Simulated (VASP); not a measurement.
# Mn (Fm-3m) in VASP: further runs

The runs below take Mn through single point, relaxation of cell and atoms, with PBE.

Everything below comes from runs of VASP 6.6.1. Logs are shortened: lines on timing, memory, paths and dates and some standing lists are left out, and cuts for length are marked.

## Step 1: The cell of the first run

The structure is cubic, space group Fm-3m (No. 225). Conventional cell: a = 3.503 Å, b = 3.503 Å, c = 3.503 Å, α = 90.00°, β = 90.00°, γ = 90.00°. Mn (site symmetry m-3m) has 12 Mn at 2.48 Å within 3.3 Å.

This isn't the form of Mn at room conditions, which is a 58-atom cubic cell.

## Step 2: Single point, PBE, collinear spin, ferromagnetic start

INCAR

```
SYSTEM = Mn
PREC = Accurate ; ENCUT = 520
EDIFF = 1E-6 ; ISMEAR = 0
SIGMA = 0.1 ; LREAL = .FALSE.
LASPH = .TRUE. ; NELM = 150
ALGO = Normal ; ISIF = 2
LWAVE = .FALSE. ; LCHARG = .FALSE.
ISPIN = 2 ; MAGMOM = 0.16
LORBIT = 11 ; LMAXMIX = 4
GGA = PE ; NBANDS = 16
```

KPOINTS

```
regular mesh
0
G
  20 20 20
  0 0 0
```

POSCAR

```
Mn
1.0
    0.0000000000      1.7514563207      1.7514563207
    1.7514563207      0.0000000000      1.7514563207
    1.7514563207      1.7514563207      0.0000000000
Mn
1
Direct
    0.0000000000      0.0000000000      0.0000000000
```

Potentials or basis: VASP PAW PBE potentials, release 64 (Mn_pv).

Started as:

```
$ cat potpaw_PBE.64/Mn_pv/POTCAR > POTCAR
$ mpirun -np 1 vasp_std > vasp.out
```

OUTCAR:

```text
SYSTEM = Mn
   PREC = Accurate
   ENCUT = 520
   EDIFF = 1E-6
   ISMEAR = 0
   LREAL = .FALSE.
   LASPH = .TRUE.
   NELM = 150
   ISIF = 2
   ISPIN = 2
   LORBIT = 11
   GGA = PE

 ion  position               nearest neighbor table
   1  0.000  0.000  0.000-

  LATTYP: Found a face centered cubic cell.
 ALAT       =     3.5029126414

  Lattice vectors:

 A1 = (   0.0000000000,   1.7514563207,   1.7514563207)
 A2 = (   1.7514563207,   0.0000000000,   1.7514563207)
 A3 = (   1.7514563207,   1.7514563207,   0.0000000000)

Analysis of symmetry for initial positions (statically):
=====================================================================
 Subroutine PRICEL returns:
 Original cell was already a primitive cell.

 Routine SETGRP: Setting up the symmetry group for a
 face centered cubic supercell.

 Subroutine GETGRP returns: Found 48 space group operations
 (whereof 48 operations were pure point group operations)
 out of a pool of 48 trial point group operations.

The static configuration has the point symmetry O_h .

Analysis of symmetry for dynamics (positions and initial velocities):
=====================================================================
 Subroutine PRICEL returns:
 Original cell was already a primitive cell.

 Routine SETGRP: Setting up the symmetry group for a
 face centered cubic supercell.

 Subroutine GETGRP returns: Found 48 space group operations
 (whereof 48 operations were pure point group operations)
 out of a pool of 48 trial point group operations.

The dynamic configuration has the point symmetry O_h .

Analysis of structural, dynamic, and magnetic symmetry:
=====================================================================
 Subroutine PRICEL returns:
 Original cell was already a primitive cell.

 Routine SETGRP: Setting up the symmetry group for a
 face centered cubic supercell.

 Subroutine GETGRP returns: Found 48 space group operations
 (whereof 48 operations were pure point group operations)
 out of a pool of 48 trial point group operations.

The overall configuration has the point symmetry O_h .

 Subroutine INISYM returns: Found 48 space group operations
 (whereof 48 operations are pure point group operations),
 and found     1 'primitive' translations

----------------------------------------------------------------------------------------

                                     Primitive cell

  volume of cell :      10.7455

  direct lattice vectors                    reciprocal lattice vectors
     0.000000000  1.751456321  1.751456321    -0.285476717  0.285476717  0.285476717
     1.751456321  0.000000000  1.751456321     0.285476717 -0.285476717  0.285476717
[... 101 lines left out ...]
   IMIX   =      4    mixing-type and parameters
     AMIX     =   0.40;   BMIX     =  1.00
     AMIX_MAG =   1.60;   BMIX_MAG =  1.00
  volume/ion in A,a.u.               =      10.75        72.51
  Fermi-wavevector in a.u.,A,eV,Ry     =   1.744402  3.296442 41.401702  3.042939
  Thomas-Fermi vector in A             =   2.816289
   LORBIT       =     11    0 simple, 1 ext, 2 COOP (PROOUT), +10 PAW based schemes
   GGA     = PE    functional components
   LHFCALC =     F    Hartree Fock is set to
   AEXX    =    0.0000 exact exchange contribution
   IVDW    =     0    specifies the selected vdW correction
   LEPSILON=     F    determine dielectric tensor
   LRPA    =     F    only Hartree local field effects (RPA)
 spin polarized calculation
 Gauss-broadening in eV      SIGMA  =   0.10
  energy-cutoff  :      520.00
  volume of cell :       10.75
 maximum number of plane-waves:       303
   NGX =  9   NGY =  9   NGZ =  9

 number of electron      12.9999999 magnetization       0.0133145

 Free energy of the ion-electron system (eV)
  ---------------------------------------------------
  ext. energy  EPLUGINS =         0.00000000
  ---------------------------------------------------
  free energy    TOTEN  =        -8.91959291 eV

  energy without entropy =       -8.91198661  energy(sigma->0) =       -8.91578976

 E-fermi :  10.5067     XC(G=0): -14.0223

 val. band max:       10.5010543087   @ k =  -0.3000   0.3000   0.0000
 cond. band min:      10.5072290206   @ k =   0.5000   0.3500   0.0000
 fundamental gap:      0.0061747119
 Fermi energy:        10.5067316710

 spin component 1

 k-point     1 :       0.0000    0.0000    0.0000
  band No.  band energies     occupation
      1     -37.1637      1.00000
      2     -37.1637      1.00000
      3     -37.1637      1.00000
      4       2.1905      1.00000
      5       9.3487      1.00000
      6       9.3487      1.00000
[... 435 lines left out ...]
      5       9.3148      1.00000
      6       9.4158      1.00000
[... 8 lines left out ...]
     15      40.8446      0.00000
     16      41.8873      0.00000

 [... further k-points ...]

 spin component 2

 k-point     1 :       0.0000    0.0000    0.0000
  band No.  band energies     occupation
      1     -37.1491      1.00000
      2     -37.1491      1.00000
      3     -37.1491      1.00000
      4       2.1936      1.00000
      5       9.3556      1.00000
      6       9.3557      1.00000
[... 435 lines left out ...]
      5       9.3273      1.00000
      6       9.4222      1.00000
[... 8 lines left out ...]
     15      40.8511      0.00000
     16      41.9061      0.00000

 [... further k-points ...]

------------------------ aborting loop because EDIFF is reached ----------------------------------------

  FORCE on cell =-STRESS in cart. coord.  units (eV):
  Direction    XX          YY          ZZ          XY          YZ          ZX
  --------------------------------------------------------------------------------------
  -------------------------------------------------------------------------------------
  Total       -0.0113382     -0.0113382     -0.0113382      0.0000000     -0.0000000     -0.0000000
  in kB       -1.6905432     -1.6905432     -1.6905432      0.0000000     -0.0000000     -0.0000000
  external PRESSURE =      -1.6905432 kB  Pullay stress =       0.0000000 kB

 VOLUME and BASIS-vectors are now :
 -----------------------------------------------------------------------------
  energy-cutoff  :      520.00
  volume of cell :       10.75
      direct lattice vectors                 reciprocal lattice vectors
     0.000000000  1.751456321  1.751456321    -0.285476717  0.285476717  0.285476717
     1.751456321  0.000000000  1.751456321     0.285476717 -0.285476717  0.285476717
     1.751456321  1.751456321  0.000000000     0.285476717  0.285476717 -0.285476717

 POSITION                                       TOTAL-FORCE (eV/Angst)
 -----------------------------------------------------------------------------------
      0.00000      0.00000      0.00000        -0.000000     -0.000000     -0.000000
 -----------------------------------------------------------------------------------
    total drift:                                0.000000      0.000000      0.000000

  FREE ENERGIE OF THE ION-ELECTRON SYSTEM (eV)
  ---------------------------------------------------
  free  energy   TOTEN  =        -8.9195929096 eV

  energy  without entropy=       -8.9119866117  energy(sigma->0) =       -8.91578976

 total charge

# of ion       s       p       d       tot
------------------------------------------
    1        0.427   6.405   5.149  11.982

 magnetization (x)

# of ion       s       p       d       tot
------------------------------------------
    1        0.000   0.000   0.012   0.012
```

OSZICAR:

```text
N       E                     dE             d eps       ncg     rms          rms(c)
DAV:   1     0.813668894978E+02    0.81367E+02   -0.69192E+03 16856   0.105E+03
DAV:   2    -0.876649943825E+01   -0.90133E+02   -0.85359E+02 18248   0.270E+02
DAV:   3    -0.106042761048E+02   -0.18378E+01   -0.18342E+01 19296   0.410E+01
DAV:   4    -0.106101101376E+02   -0.58340E-02   -0.58338E-02 20176   0.229E+00
DAV:   5    -0.106101444512E+02   -0.34314E-04   -0.34314E-04 18976   0.158E-01    0.132E+01
DAV:   6    -0.897947932980E+01    0.16307E+01   -0.24148E+00 20120   0.324E+01    0.191E+00
DAV:   7    -0.893131717870E+01    0.48162E-01   -0.12334E-01 17368   0.547E+00    0.812E-01
DAV:   8    -0.891981509899E+01    0.11502E-01   -0.27619E-03 20520   0.660E-01    0.267E-01
DAV:   9    -0.891958085412E+01    0.23424E-03   -0.49431E-04 18824   0.327E-01    0.113E-01
DAV:  10    -0.891959293513E+01   -0.12081E-04   -0.77408E-06 19240   0.353E-02    0.239E-02
DAV:  11    -0.891959250005E+01    0.43508E-06   -0.11096E-05 18416   0.242E-02    0.971E-03
DAV:  12    -0.891959290964E+01   -0.40959E-06   -0.22453E-06 15488   0.108E-02
   1 F= -.89195929E+01 E0= -.89157898E+01  d E =-.760630E-02  mag=     0.0107
```

stdout:

```text
POSCAR found type information on POSCAR Mn
 POSCAR found :  1 types and       1 ions
 scaLAPACK will be used
 LDA part: xc-table for (Slater+PW92), standard interpolation
 POSCAR, INCAR and KPOINTS ok, starting setup
 FFT: planning ... GRIDC
 FFT: planning ... GRID_SOFT
 FFT: planning ... GRID
 WAVECAR not read
 entering main loop
```

Run time: 28 s. Hardware: 1 thread of Intel Xeon 6975P-C (Granite Rapids), shared host; peak memory 0.17 GiB.

What came out:

```yaml
Free_energy: -8.9196 eV
Pressure: -0.2 GPa
Net_moment: 0.01 μB per cell
Valence_electrons_inside_the_program's_atomic_spheres: Mn 11.98
```

(Continued in part 2 of 2.)
